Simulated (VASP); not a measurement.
A run of VASP 6.6.1:

POSCAR

```
Li2IF
1.0
    1.8474544082      1.0666282999      5.6083014317
   -1.8474544082      1.0666282999      5.6083014317
    0.0000000000     -2.1332565997      5.6083014317
F I Li
1 1 2
Direct
    1.0000000000      0.0000000000      0.0000000000
    0.5000000000      0.5000000000      0.5000000000
    0.2720042945      0.2720042945      0.2720042945
    0.7279957055      0.7279957055      0.7279957055
```

File INCAR.step1:

```
SYSTEM = Li2IF
ALGO     = Normal         ! electronic algorithm
EDIFF    = 1E-4           ! SCF threshold, eV
ENCUT    = 520            ! plane-wave cutoff, eV
GGA      = PE             ! functional
ISMEAR   = 0              ! smearing method
LASPH    = .TRUE.         ! aspherical terms in the spheres
LCHARG   = .FALSE.        ! write CHGCAR
LREAL    = .FALSE.        ! projectors in reciprocal space
LWAVE    = .TRUE.         ! write WAVECAR
NBANDS   = 18             ! bands
NELM     = 80             ! most SCF steps
PREC     = Accurate       ! precision mode
SIGMA    = 0.01           ! smearing width, eV
```

Contents of INCAR.step2:

```
SYSTEM = Li2IF
ALGO     = Normal         ! electronic algorithm
EDIFF    = 1E-6           ! SCF threshold, eV
ENCUT    = 520            ! plane-wave cutoff, eV
ISIF     = 2              ! what is computed and relaxed
ISMEAR   = 0              ! smearing method
ISTART   = 1            
LASPH    = .TRUE.         ! aspherical terms in the spheres
LCHARG   = .FALSE.        ! write CHGCAR
LMIXTAU  = .TRUE.       
LREAL    = .FALSE.        ! projectors in reciprocal space
LWAVE    = .FALSE.        ! write WAVECAR
METAGGA  = R2SCAN         ! meta-GGA
NBANDS   = 18             ! bands
NELM     = 80             ! most SCF steps
PREC     = Accurate       ! precision mode
SIGMA    = 0.01           ! smearing width, eV
```

The input KPOINTS:

```
k-points
0
G
  6 6 6
  0 0 0
```

Potentials or basis: VASP PAW PBE potentials, release 64 (F, I, Li_sv).

Launch:

```console
$ cat potpaw_PBE.64/F/POTCAR potpaw_PBE.64/I/POTCAR potpaw_PBE.64/Li_sv/POTCAR > POTCAR
$ cp INCAR.step1 INCAR
$ mpirun -np 1 vasp_std > vasp.out
$ cp INCAR.step2 INCAR
$ mpirun -np 1 vasp_std > vasp.out
```

Hardware: 1 thread of Intel(R) Xeon(R) Platinum 8375C CPU @ 2.90GHz (Ice Lake) (shared host).

Q: How long does it take, and how much memory?

A: It took 8.9 min on 1 thread of Intel(R) Xeon(R) Platinum 8375C CPU @ 2.90GHz (Ice Lake) (shared host), peak memory 0.38 GiB. Counts: k points 32.
